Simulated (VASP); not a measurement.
# In: single point with LDA

The system is In.

```xyz
1
Lattice="-1.5930 1.5930 2.4234 1.5930 -1.5930 2.4234 1.5930 1.5930 -2.4234" Properties=species:S:1:pos:R:3 pbc="T T T"
In    0.0000    0.0000    0.0000
```

```yaml
Program: VASP 6.6.1
Task: single point
Functional: LDA
Potentials_or_basis: VASP PAW LDA potentials, release 64 (In_d)
Cutoff: 520 eV
k_mesh: 12 × 12 × 14
Occupations: fermi-dirac, width 0.05 eV
Spin: no spin polarisation
Dipole_correction: no
Further_INCAR_settings: ALGO = Normal; EDIFF = 1e-06; NBANDS = 12; ISYM = 0
```

```json
{
 "Pressure": "0.1 GPa",
 "Band gap on the k mesh": "zero (an odd number of electrons rules out a gap without spin polarisation)"
}
```

Stress tensor (GPa, compression positive):
```
-0.06 -0.33  0.21
-0.33 -0.06  0.21
 0.21  0.21  0.48
```

Levels at points of the mesh, in eV from the Fermi level:
```tsv
k point	band 2	band 3	band 4	band 5	band 6	band 7	band 8	band 9	band 10	band 11
(0.00, 0.00, 0.00)	-14.57	-14.57	-14.47	-14.35	-9.99	10.99	11.00	11.19	11.82	14.57
(0.50, 0.00, 0.00)	-14.65	-14.55	-14.24	-14.20	-4.38	-3.61	7.82	9.53	11.36	11.97
(0.00, 0.50, 0.00)	-14.65	-14.55	-14.24	-14.20	-4.38	-3.61	7.82	9.53	11.36	11.97
(0.50, 0.50, 0.00)	-14.78	-14.24	-14.22	-14.12	-2.13	-1.56	3.61	4.04	7.44	7.71
(0.00, 0.00, 0.50)	-14.78	-14.24	-14.22	-14.12	-2.13	-1.56	3.61	4.04	7.43	7.71
(0.50, 0.00, 0.50)	-14.65	-14.55	-14.24	-14.20	-4.38	-3.61	7.82	9.53	11.36	11.97
(0.00, 0.50, 0.50)	-14.65	-14.55	-14.24	-14.20	-4.38	-3.61	7.82	9.53	11.36	11.97
(0.50, 0.50, 0.50)	-14.77	-14.23	-14.19	-14.19	-2.91	-2.88	4.85	4.85	8.59	8.66
```

Wall time 2.5 min on 1 thread of Intel(R) Xeon(R) 6975P-C (Granite Rapids), with other jobs on the host, peak memory 0.37 GiB.

Caveat: spin-orbit coupling is left out, which moves the levels of the heavy elements.
